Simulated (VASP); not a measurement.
# Si3IrRu in VASP: notebook, part 2 of 2

VASP 6.6.1.

**3. Relaxation of cell and atoms, PBE**

This run uses another cell than the first one, of 16.62 Å³/atom.

Input file INCAR:

```
PREC     = Accurate       # precision mode
ENCUT    = 500            # plane-wave cutoff, eV
EDIFF    = 1E-7           # SCF threshold, eV
ISMEAR   = 0              # smearing method
SIGMA    = 0.2            # smearing width, eV
LREAL    = F              # projectors in reciprocal space
LASPH    = T              # aspherical terms in the spheres
NELM     = 120            # most SCF steps
ALGO     = Normal         # electronic algorithm
ISIF     = 3              # what is computed and relaxed
LWAVE    = F              # write WAVECAR
LCHARG   = F              # write CHGCAR
GGA      = PE             # functional
IBRION   = 2              # ionic algorithm
NSW      = 36             # ionic steps
EDIFFG   = -0.08          # ionic threshold
GGA_COMPAT= F            
NELMIN   = 4
```

Input file KPOINTS:

```
Automatic mesh
0
Gamma
  4 4 4
```

Input file POSCAR:

```
Si3IrRu
1.0
    4.3641032500      0.0000000000      0.0000000000
    0.0000000000      4.3641032500      0.0000000000
    0.0000000000      0.0000000000      4.3641032500
Si Ru Ir
3 1 1
Direct
    0.5000000000      0.0000000000      0.0000000000
    0.0000000000      0.5000000000      0.0000000000
    0.0000000000      0.0000000000      0.5000000000
    0.0000000000      0.0000000000      0.0000000000
    0.5000000000      0.5000000000      0.5000000000
```

Potentials or basis: VASP PAW PBE potentials, release 64 (Si, Ru_pv, Ir).

The run is started by

```bash
$ cat potpaw_PBE.64/Si/POTCAR potpaw_PBE.64/Ru_pv/POTCAR potpaw_PBE.64/Ir/POTCAR > POTCAR
$ mpirun -np 1 vasp_std > vasp.out
```

OUTCAR:

```text
PREC = Accurate
   ENCUT = 500
   EDIFF = 1E-7
   ISMEAR = 0
   LREAL = F
   LASPH = T
   NELM = 120
   ISIF = 3
   GGA = PE
   IBRION = 2
   NSW = 36
   EDIFFG = -0.08
   NELMIN = 4

 ion  position               nearest neighbor table
   1  0.500  0.000  0.000-   4 2.18   4 2.18   2 3.09   5 3.09   3 3.09   5 3.09   2 3.09   5 3.09
                             5 3.09   2 3.09   3 3.09   3 3.09   3 3.09   2 3.09
   2  0.000  0.500  0.000-   4 2.18   4 2.18   1 3.09   5 3.09   3 3.09   5 3.09   1 3.09   3 3.09
                             3 3.09   3 3.09   1 3.09   5 3.09   5 3.09   1 3.09
   3  0.000  0.000  0.500-   4 2.18   4 2.18   1 3.09   5 3.09   1 3.09   2 3.09   2 3.09   2 3.09
                             5 3.09   2 3.09   1 3.09   5 3.09   1 3.09   5 3.09
   4  0.000  0.000  0.000-   1 2.18   2 2.18   3 2.18   3 2.18   2 2.18   1 2.18
   5  0.500  0.500  0.500-   1 3.09   2 3.09   3 3.09   1 3.09   2 3.09   1 3.09   3 3.09   1 3.09
[... 185 lines left out ...]
  -------------------------------------------------------------------------------------
  Total        6.8108109      6.8108109      6.8108109     -0.0000000      0.0000000     -0.0000000
  in kB      131.2877944    131.2877944    131.2877944     -0.0000000      0.0000000     -0.0000000
  external PRESSURE =     131.2877944 kB  Pullay stress =       0.0000000 kB
[... 65 lines left out ...]
--------------------------------------- Ionic step        3  -------------------------------------------

 number of electron      34.9999998 magnetization

 Free energy of the ion-electron system (eV)
  ---------------------------------------------------
  ext. energy  EPLUGINS =         0.00000000
  ---------------------------------------------------
  free energy    TOTEN  =       -30.32207049 eV

  energy without entropy =      -30.23507270  energy(sigma->0) =      -30.27857159

 E-fermi :   7.0469     XC(G=0): -10.8997

 val. band max:        7.0342803946   @ k =   0.5000   0.5000   0.2500
 cond. band min:       7.1700478440   @ k =   0.2500   0.0000   0.0000
 fundamental gap:      0.1357674494
 Fermi energy:         7.0469451266

 k-point     1 :       0.0000    0.0000    0.0000
  band No.  band energies     occupation
      1     -35.7669      2.00000
      2     -35.7669      2.00000
      3     -35.7669      2.00000
      4      -3.9025      2.00000
      5      -0.5208      2.00000
      6      -0.5208      2.00000
[... 261 lines left out ...]
  FREE ENERGIE OF THE ION-ELECTRON SYSTEM (eV)
  ---------------------------------------------------
  free  energy   TOTEN  =       -30.3220704860 eV

  energy  without entropy=      -30.2350726975  energy(sigma->0) =      -30.27857159

 reached required accuracy - stopping structural energy minimisation
```

OSZICAR:

```text
N       E                     dE             d eps       ncg     rms          rms(c)
DAV:   1     0.225014174477E+03    0.22501E+03   -0.16876E+04   500   0.146E+03
DAV:   2    -0.143831418919E+02   -0.23940E+03   -0.23246E+03   425   0.368E+02
DAV:   3    -0.306207303667E+02   -0.16238E+02   -0.15605E+02   564   0.774E+01
[... 39 lines left out ...]
DAV:   9    -0.303220735105E+02    0.76670E-04   -0.24184E-04   578   0.125E-01    0.224E-02
DAV:  10    -0.303220709004E+02    0.26102E-05   -0.16240E-05   642   0.260E-02    0.409E-03
DAV:  11    -0.303220705984E+02    0.30200E-06   -0.59447E-07   500   0.594E-03    0.202E-03
DAV:  12    -0.303220704973E+02    0.10112E-06   -0.14761E-07   327   0.255E-03    0.382E-04
DAV:  13    -0.303220704860E+02    0.11270E-07   -0.23814E-08   245   0.112E-03
   3 F= -.30322070E+02 E0= -.30278572E+02  d E =-.307845E+00
```

CONTCAR:

```text
Si3IrRu
   1.00000000000000
     4.5048249036397792    0.0000000000000000   -0.0000000000000000
    -0.0000000000000000    4.5048249036397792   -0.0000000000000000
     0.0000000000000000    0.0000000000000000    4.5048249036397792
  Si              Ru              Ir
     3     1     1
Direct
     0.5000000000000000    0.0000000000000000    0.0000000000000000
     0.0000000000000000    0.5000000000000000    0.0000000000000000
     0.0000000000000000    0.0000000000000000    0.5000000000000000
     0.0000000000000000    0.0000000000000000    0.0000000000000000
     0.5000000000000000    0.5000000000000000    0.5000000000000000

  0.00000000E+00  0.00000000E+00  0.00000000E+00
  0.00000000E+00  0.00000000E+00  0.00000000E+00
  0.00000000E+00  0.00000000E+00  0.00000000E+00
  0.00000000E+00  0.00000000E+00  0.00000000E+00
  0.00000000E+00  0.00000000E+00  0.00000000E+00
```

It took 30 s on 1 thread of Intel Xeon Platinum 8559C (Emerald Rapids), shared host; peak memory 0.19 GiB.

Results:

```
Free energy                           : -30.3221 eV
Relaxed volume                        : 18.28 Å³/atom
Relaxed cell                          : a = 4.505 Å, b = 4.505 Å, c = 4.505 Å, α = 90.00°, β = 90.00°, γ = 90.00°
Space group after relaxing (to 0.1 Å) : Pm-3m (No. 221)
Energy gained by relaxing             : 61.6 meV/atom
Ionic steps                           : 3
Pressure after relaxing               : -0.2 GPa
Band gap on the k mesh                : zero (an odd number of electrons rules out a gap without spin polarisation)
```

The path:
| step | energy change (eV) | largest force (eV/Å) | pressure (GPa) | volume (Å³) |
| --- | --- | --- | --- | --- |
| 1 | 0.0000 | 0.0000 | 13.13 | 83.12 |
| 2 | -0.0230 | 0.0000 | -8.99 | 100.60 |
| 3 | -0.3078 | 0.0000 | -0.16 | 91.42 |

Final structure:
```yaml
crystal:
  lattice:
    - [4.50482, 0.00000, 0.00000]
    - [0.00000, 4.50482, 0.00000]
    - [0.00000, 0.00000, 4.50482]
  atoms:
    - { symbol: Si, position: [0.50000, 0.00000, 0.00000] }
    - { symbol: Si, position: [0.00000, 0.50000, 0.00000] }
    - { symbol: Si, position: [0.00000, 0.00000, 0.50000] }
    - { symbol: Ru, position: [0.00000, 0.00000, 0.00000] }
    - { symbol: Ir, position: [0.50000, 0.50000, 0.50000] }
```

Caveat: spin-orbit coupling is left out, which moves the levels of the heavy elements.

**4. Relaxation of cell and atoms, PBE**

This run uses another cell than the first one, of 11.95 Å³/atom.

Input file INCAR:

```
SYSTEM = Si3IrRu
PREC = Accurate
ENCUT = 500
EDIFF = 1E-7
ISMEAR = 0
SIGMA = 0.2
LREAL = .False.
LASPH = .True.
NELM = 120
ALGO = Normal
ISIF = 3
LWAVE = .False.
LCHARG = .False.
GGA = PE
IBRION = 2
NSW = 36
EDIFFG = -0.08
GGA_COMPAT = .False.
NELMIN = 4
```

Input file KPOINTS:

```
regular mesh
0
Gamma
  4 4 4
  0 0 0
```

Input file POSCAR:

```
Si3IrRu
1.0
    3.8585713900      0.0000000000      0.0000000000
    0.0000000000      3.8585713900      0.0000000000
    0.0000000000      0.0000000000      4.0137742600
Si Ru Ir
3 1 1
Direct
    0.0000000000      0.0000000000      0.5000000000
    0.5000000000      0.0000000000      0.0000000000
    0.0000000000      0.5000000000      0.0000000000
    0.5000000000      0.5000000000      0.5000000000
    0.0000000000      0.0000000000      0.0000000000
```

The run is started by

```bash
$ cat potpaw_PBE.64/Si/POTCAR potpaw_PBE.64/Ru_pv/POTCAR potpaw_PBE.64/Ir/POTCAR > POTCAR
$ mpirun -np 1 vasp_std > vasp.out
```

Wall time 2.5 min (1 thread of Intel Xeon Platinum 8559C (Emerald Rapids), shared host); peak memory 0.18 GiB.

The run converged. Its results:

- Free energy: -29.4593 eV
- Relaxed volume: 18.85 Å³/atom
- Relaxed cell: a = 4.547 Å, b = 4.547 Å, c = 4.558 Å, α = 90.00°, β = 90.00°, γ = 90.00°
- Space group after relaxing (to 0.1 Å): Pm-3m (No. 221)
- Energy gained by relaxing: 2091.0 meV/atom
- Ionic steps: 7
- Pressure after relaxing: 0.3 GPa
- Band gap on the k mesh: zero (an odd number of electrons rules out a gap without spin polarisation)

Stress tensor (GPa, compression positive):
```
0.45 0.00 0.00
0.00 0.45 0.00
0.00 0.00 0.10
```

The path:
| step | energy change (eV) | largest force (eV/Å) | pressure (GPa) | volume (Å³) |
| --- | --- | --- | --- | --- |
| 1 | 0.0000 | 0.0000 | 141.92 | 59.76 |
| 2 | 0.2154 | 0.0000 | -16.09 | 205.71 |
| 3 | -10.1421 | 0.0000 | -9.27 | 104.34 |
| 4 | -10.3802 | 0.0000 | -4.97 | 99.06 |
| 5 | -10.4515 | 0.0000 | 0.52 | 94.12 |
| 6 | -10.4519 | 0.0000 | -0.47 | 94.91 |
| 7 | -10.4548 | 0.0000 | 0.33 | 94.25 |

Final structure:
```cif
data_structure
_symmetry_space_group_name_H-M 'P 1'
_symmetry_Int_Tables_number 1
_cell_length_a 4.5470
_cell_length_b 4.5470
_cell_length_c 4.5584
_cell_angle_alpha 90.000
_cell_angle_beta 90.000
_cell_angle_gamma 90.000
_cell_volume 94.25
loop_
_atom_site_label
_atom_site_type_symbol
_atom_site_fract_x
_atom_site_fract_y
_atom_site_fract_z
_atom_site_occupancy
Si1 Si 0.00000 0.00000 0.50000 1
Si2 Si 0.50000 0.00000 0.00000 1
Si3 Si 0.00000 0.50000 0.00000 1
Ru1 Ru 0.50000 0.50000 0.50000 1
Ir1 Ir 0.00000 0.00000 0.00000 1
```

Levels at points of the mesh, in eV from the Fermi level:
| k point | band 15 | band 16 | band 17 | band 18 | band 19 | band 20 | band 21 |
| --- | --- | --- | --- | --- | --- | --- | --- |
| (0.00, 0.00, 0.00) | -0.45 | -0.45 | -0.45 | -0.34 | 1.36 | 1.40 | 1.41 |
| (0.50, 0.00, 0.00) | -0.58 | -0.05 | 0.23 | 0.23 | 0.50 | 0.96 | 1.80 |
| (0.50, 0.50, 0.00) | -0.67 | -0.54 | -0.31 | -0.14 | -0.14 | 0.00 | 2.22 |
| (0.00, 0.00, 0.50) | -0.58 | -0.04 | 0.23 | 0.23 | 0.96 | 1.78 | 2.31 |
| (0.50, 0.00, 0.50) | -0.67 | -0.53 | -0.32 | -0.13 | -0.12 | 0.00 | 2.24 |
| (0.50, 0.50, 0.50) | -0.20 | -0.11 | -0.11 | -0.10 | 0.09 | 0.09 | 0.10 |

Caveat: the k points lie up to 0.35 Å⁻¹ apart in the final cell, too coarse for converged energies and pressures of a metal; the volume moved by over 15 % at a fixed basis, so the end points are rough; the highest band is partly filled, so the run has too few bands; spin-orbit coupling is left out, which moves the levels of the heavy elements.

**5. Single point, PBE**

This run uses another cell than the first one, of 18.88 Å³/atom.

Input file INCAR:

```
SYSTEM = Si3IrRu
ALGO = Normal
EDIFF = 1E-6
ENCUT = 500
GGA = PE
GGA_COMPAT = .FALSE.
ISIF = 2
ISMEAR = 0
LASPH = .TRUE.
LCHARG = .TRUE.
LELF = .TRUE.
LREAL = .FALSE.
LVHAR = .TRUE.
LWAVE = .FALSE.
NBANDS = 26
NELM = 120
PREC = Accurate
SIGMA = 0.2
```

Input file KPOINTS:

```
k-points
0
G
  4 4 4
  0 0 0
```

Input file POSCAR:

```
Si3IrRu
1.0
    4.5497002649      0.0000000000      0.0000000000
    0.0000000000      4.5539078960      0.0000000000
    0.0000000000      0.0000000000      4.5552213651
Si Ru Ir
3 1 1
Direct
    0.0000000000      0.5000000000      0.5000000000
    0.5000000000      0.5000000000      0.0000000000
    0.5000000000      0.0000000000      0.5000000000
    0.0000000000      0.0000000000      0.0000000000
    0.5000000000      0.5000000000      0.5000000000
```

The run is started by

```bash
$ cat potpaw_PBE.64/Si/POTCAR potpaw_PBE.64/Ru_pv/POTCAR potpaw_PBE.64/Ir/POTCAR > POTCAR
$ mpirun -np 1 vasp_std > vasp.out
```

Wall time 48 s (1 thread of Intel Xeon Platinum 8559C (Emerald Rapids), shared host); peak memory 0.24 GiB.

It converged, with:

| Property | Result |
| --- | --- |
| Free energy | -29.4933 eV |
| Pressure | 0.4 GPa |
| Band gap on the k mesh | zero (an odd number of electrons rules out a gap without spin polarisation) |

Stress tensor (GPa, compression positive):
```
0.51 0.00 0.00
0.00 0.36 0.00
0.00 0.00 0.31
```

Levels at points of the mesh, in eV from the Fermi level:
```csv
k point,band 16,band 17,band 18,band 19,band 20,band 21
"(0.00, 0.00, 0.00)",-0.45,-0.45,-0.34,1.36,1.36,1.36
"(0.50, 0.00, 0.00)",-0.05,0.23,0.23,0.50,0.96,1.79
"(0.00, 0.50, 0.00)",-0.05,0.23,0.23,0.50,0.96,1.78
"(0.50, 0.50, 0.00)",-0.53,-0.31,-0.13,-0.13,0.00,2.22
"(0.00, 0.00, 0.50)",-0.04,0.23,0.23,0.51,0.96,1.78
"(0.50, 0.00, 0.50)",-0.53,-0.31,-0.13,-0.13,0.00,2.22
"(0.00, 0.50, 0.50)",-0.53,-0.32,-0.13,-0.12,0.00,2.23
"(0.50, 0.50, 0.50)",-0.11,-0.11,-0.11,0.09,0.10,0.10
```

Caveat: spin-orbit coupling is left out, which moves the levels of the heavy elements.

**6. Summary**

| task | cell | gap on the mesh (eV) | pressure (GPa) | relaxed volume (Å³/atom) |
| --- | --- | --- | --- | --- |
| single point | a = 4.545, b = 4.545, c = 4.551 Å, 5 atoms, atomic positions A | none | 0.8 | - |
| relaxation of cell and atoms | relaxed from a = 4.364 Å, 5 atoms, atomic positions B | none | -0.2 | 18.28 |
| relaxation of cell and atoms | relaxed from a = 3.859, b = 3.859, c = 4.014 Å, 5 atoms, atomic positions A | none | 0.3 | 18.85 |
| single point | a = 4.550, b = 4.554, c = 4.555 Å, 5 atoms, atomic positions A | none | 0.4 | - |

Alike in all rows: level PBE; potentials or basis VASP PAW PBE potentials, release 64 (Si, Ru_pv, Ir); no spin polarisation; k mesh 4 × 4 × 4; cutoff (eV) 500; smearing gaussian 0.2 eV.

Caveats: some runs use coarse meshes; spin-orbit coupling is left out, which moves the levels of the heavy elements; the volume moved by over 15 % at a fixed basis, so the end points are rough (at least some runs); the highest band is partly filled, so the run has too few bands (at least some runs).

Absolute energies hang on the potentials; compare differences alone.

The gap in the log of VASP goes by the Fermi energy; the results here count the filled bands.